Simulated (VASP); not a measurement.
# ZrSe2 in VASP: single point with PBE+D3(BJ)

Aim: the single point of ZrSe2 with PBE+D3(BJ).

All numbers are computed with VASP 6.6.1; they aren't measurements. Logs are shortened: lines on timing, memory, paths and dates and some standing lists are left out, and cuts for length are marked.

### 1 The cell of the first run

The cell holds a slab with vacuum, 3 atoms: a = 3.701 Å, b = 3.701 Å, c = 24.260 Å, α = 90.00°, β = 90.00°, γ = 120.00°.

### 2 Single point, PBE+D3(BJ)

Input file INCAR:

```
ALGO = Normal
DIPOL = 0.5 0.5 0.630
EDIFF = 1E-6
ENCUT = 400
GGA = PE
GGA_COMPAT = F
IDIPOL = 3
ISIF = 2
ISMEAR = 0
IVDW = 12
LASPH = T
LCHARG = T
LDIPOL = T
LELF = T
LREAL = F
LVACPOTAV = T
LVHAR = T
LWAVE = F
NBANDS = 19
NELM = 120
NELMDL = -8
PREC = Accurate
SIGMA = 0.04
```

Input file KPOINTS:

```
k-points
0
Gamma
  12 12 1
```

Input file POSCAR:

```
ZrSe2
1.0
    3.7014905926      0.0000000000      0.0000000000
   -1.8507452963      3.2055848851      0.0000000000
    0.0000000000      0.0000000000     24.2600000000
Se Zr
2 1
Direct
    0.6666666667      0.3333333333      0.5638279161
    0.3333333333      0.6666666667      0.6969834562
    0.0000000000      0.0000000000      0.6302572892
```

Potentials or basis: VASP PAW PBE potentials, release 64 (Se, Zr_sv).

Run with:

```console
cat potpaw_PBE.64/Se/POTCAR potpaw_PBE.64/Zr_sv/POTCAR > POTCAR
mpirun -np 1 vasp_std > vasp.out
```

OUTCAR:

```text
EDIFF = 1E-6
   ENCUT = 400
   GGA = PE
   ISIF = 2
   ISMEAR = 0
   IVDW = 12
   LASPH = T
   LREAL = F
   NELM = 120
   NELMDL = -8
   PREC = Accurate
 IVDW          = 12

 ion  position               nearest neighbor table
   1  0.667  0.333  0.564-   3 2.68   3 2.68   3 2.68
   2  0.333  0.667  0.697-   3 2.68   3 2.68   3 2.68
   3  0.000  0.000  0.630-   1 2.68   1 2.68   1 2.68   2 2.68   2 2.68   2 2.68

  LATTYP: Found a hexagonal cell.
 ALAT       =     3.7014905926
 C/A-ratio  =     6.5541163467

  Lattice vectors:

 A1 = (   3.7014905926,   0.0000000000,   0.0000000000)
 A2 = (  -1.8507452963,   3.2055848851,   0.0000000000)
 A3 = (   0.0000000000,   0.0000000000,  24.2600000000)

Analysis of symmetry for initial positions (statically):
=====================================================================
 Subroutine PRICEL returns:
 Original cell was already a primitive cell.

 Routine SETGRP: Setting up the symmetry group for a
 hexagonal supercell.

 Subroutine GETGRP returns: Found  6 space group operations
 (whereof  6 operations were pure point group operations)
 out of a pool of 24 trial point group operations.

The static configuration has the point symmetry C_3v.

Analysis of symmetry for dynamics (positions and initial velocities):
=====================================================================
 Subroutine PRICEL returns:
 Original cell was already a primitive cell.

 Routine SETGRP: Setting up the symmetry group for a
 hexagonal supercell.

 Subroutine GETGRP returns: Found  6 space group operations
 (whereof  6 operations were pure point group operations)
 out of a pool of 24 trial point group operations.

The dynamic configuration has the point symmetry C_3v.

 Subroutine INISYM returns: Found  6 space group operations
 (whereof  6 operations are pure point group operations),
 and found     1 'primitive' translations

----------------------------------------------------------------------------------------

                                     Primitive cell

  volume of cell :     287.8556

  direct lattice vectors                    reciprocal lattice vectors
     3.701490593  0.000000000  0.000000000     0.270161432  0.155977776  0.000000000
    -1.850745296  3.205584885  0.000000000     0.000000000  0.311955551  0.000000000
     0.000000000  0.000000000 24.260000000     0.000000000  0.000000000  0.041220115

  length of vectors
     3.701490593  3.701490593 24.260000000     0.311955551  0.311955551  0.041220115
[... 80 lines left out ...]
   NSW    =      0    number of steps for IOM
   IBRION =     -1    ionic relax: 0-MD 1-quasi-New 2-CG
   NFREE  =      0    steps in history (QN), initial steepest desc. (CG)
   ISIF   =      2    stress and relaxation
   ISYM   =      2    0-nonsym 1-usesym 2-fastsym
   POTIM  = 0.5000    time-step for ionic-motion
   TEBEG  =    0.0;   TEEND  =   0.0 temperature during run
   PSTRESS=    0.0 pullay stress
   NELECT =      24.0000    total number of electrons
   NUPDOWN=      -1.0000    fix difference up-down
   EMIN   =  10.00;   EMAX   =-10.00  energy-range for DOS
   EFERMI =   0.00;   METHOD = LEGACY
   ISMEAR =     0;   SIGMA  =   0.04  broadening in eV -4-tet -1-fermi 0-gaus
   EFERMI_NEDOS =   21; number of points for ismear=-14 and -15
   IALGO  =     38    algorithm
   IMIX   =      4    mixing-type and parameters
     AMIX     =   0.40;   BMIX     =  1.00
     AMIX_MAG =   1.60;   BMIX_MAG =  1.00
  volume/ion in A,a.u.               =      95.95       647.52
  Fermi-wavevector in a.u.,A,eV,Ry     =   0.715188  1.351510  6.959300  0.511494
  Thomas-Fermi vector in A             =   1.803284
   LORBIT       =      0    0 simple, 1 ext, 2 COOP (PROOUT), +10 PAW based schemes
   GGA     = PE    functional components
   LHFCALC =     F    Hartree Fock is set to
   AEXX    =    0.0000 exact exchange contribution
   IVDW    =    12    specifies the selected vdW correction
   LEPSILON=     F    determine dielectric tensor
   LRPA    =     F    only Hartree local field effects (RPA)
 non-spin polarized calculation
 Gauss-broadening in eV      SIGMA  =   0.04
  energy-cutoff  :      400.00
  volume of cell :      287.86
 maximum number of plane-waves:      5304
   NGX = 13   NGY = 13   NGZ = 79

 dipolmoment           0.000000      0.000000     -0.000001 electrons x Angstroem

 number of electron      23.9999995 magnetization

 dipolmoment           0.000000      0.000000      0.001135 electrons x Angstroem

 Free energy of the ion-electron system (eV)
  ---------------------------------------------------
  ext. energy  EPLUGINS =         0.00000000
  ---------------------------------------------------
  free energy    TOTEN  =       -19.54919624 eV

  energy without entropy =      -19.54919434  energy(sigma->0) =      -19.54919529

 E-fermi :  -2.6762     XC(G=0):  -2.9211

 val. band max:       -2.7726253029   @ k =   0.0000   0.0000   0.0000
 cond. band min:      -2.5766419000   @ k =   0.5000   0.0000   0.0000
 fundamental gap:      0.1959834030
 Fermi energy:        -2.6761764081

 k-point     1 :       0.0000    0.0000    0.0000
  band No.  band energies     occupation
      1     -52.2246      2.00000
      2     -30.2876      2.00000
      3     -30.1581      2.00000
      4     -30.1581      2.00000
      5     -15.9862      2.00000
      6     -15.1008      2.00000
[... 395 lines left out ...]
      6     -14.8228      2.00000
[... 11 lines left out ...]
     18       4.3612      0.00000
     19       5.0893      0.00000

------------------------ aborting loop because EDIFF is reached ----------------------------------------

 Edisp (eV)   -0.84031

 E8    (eV) :    -0.4029

  FORCE on cell =-STRESS in cart. coord.  units (eV):
  Direction    XX          YY          ZZ          XY          YZ          ZX
  --------------------------------------------------------------------------------------
  -------------------------------------------------------------------------------------
  Total       0.95348     0.95348     0.09088    -0.00000    -0.00000     0.00000
  in kB       5.30696     5.30696     0.50585    -0.00000    -0.00000     0.00000
  external pressure =        3.71 kB  Pullay stress =        0.00 kB

 VOLUME and BASIS-vectors are now :
 -----------------------------------------------------------------------------
  energy-cutoff  :      400.00
  volume of cell :      287.86
      direct lattice vectors                 reciprocal lattice vectors
     3.701490593  0.000000000  0.000000000     0.270161432  0.155977776  0.000000000
    -1.850745296  3.205584885  0.000000000     0.000000000  0.311955551  0.000000000
     0.000000000  0.000000000 24.260000000     0.000000000  0.000000000  0.041220115

 POSITION                                       TOTAL-FORCE (eV/Angst)
 -----------------------------------------------------------------------------------
      1.85075      1.06853     13.67847         0.000000     -0.000000     -0.069612
     -0.00000      2.13706     16.90882         0.000000      0.000000      0.015741
      0.00000      0.00000     15.29004        -0.000000      0.000000      0.053872
 -----------------------------------------------------------------------------------
    total drift:                               -0.000000     -0.000000      0.000170

  FREE ENERGIE OF THE ION-ELECTRON SYSTEM (eV)
  ---------------------------------------------------
  free  energy   TOTEN  =       -20.3895097697 eV

  energy  without entropy=      -20.3895078719  energy(sigma->0) =      -20.38950882

 vacuum level on the upper side and lower side of the slab         2.611         2.593
```

stdout:

```text
POSCAR found type information on POSCAR SeZr
 POSCAR found :  2 types and       3 ions
 scaLAPACK will be used
 LDA part: xc-table for (Slater+PW92), standard interpolation
 POSCAR, INCAR and KPOINTS ok, starting setup
 FFT: planning ... GRIDC
 FFT: planning ... GRID_SOFT
 FFT: planning ... GRID
 WAVECAR not read
 entering main loop
 -----------------------------------------------------------------------------
|                                                                             |
|           W    W    AA    RRRRR   N    N  II  N    N   GGGG   !!!           |
|           W    W   A  A   R    R  NN   N  II  NN   N  G    G  !!!           |
|           W    W  A    A  R    R  N N  N  II  N N  N  G       !!!           |
|           W WW W  AAAAAA  RRRRR   N  N N  II  N  N N  G  GGG   !            |
|           WW  WW  A    A  R   R   N   NN  II  N   NN  G    G                |
|           W    W  A    A  R    R  N    N  II  N    N   GGGG   !!!           |
|                                                                             |
|     Did not find any points to average over, which means that no vacuum     |
|     field-free region was found. Please increase the size of  your cell     |
|     in the dimension of the dipole correction to obtain accurate            |
|     workfunction values.                                                    |
|                                                                             |
 -----------------------------------------------------------------------------
```

It took 1.7 min on 1 thread of Intel Xeon 8481C, shared host; peak memory 0.33 GiB.

What came out:

```yaml
Free_energy: -20.3895 eV
Largest_force: 0.070 eV/Å
Band_gap_on_the_k_mesh: 0.20 eV (least direct gap 1.06 eV)
Dispersion_energy_per_atom: -0.280 eV
```

Forces in eV/Å, atoms in the order of the input:
```
Se   0.000  0.000 -0.070
Se   0.000  0.000  0.016
Zr   0.000  0.000  0.054
```

Caveat: semilocal functionals underestimate gaps, and a narrow one can read as zero.
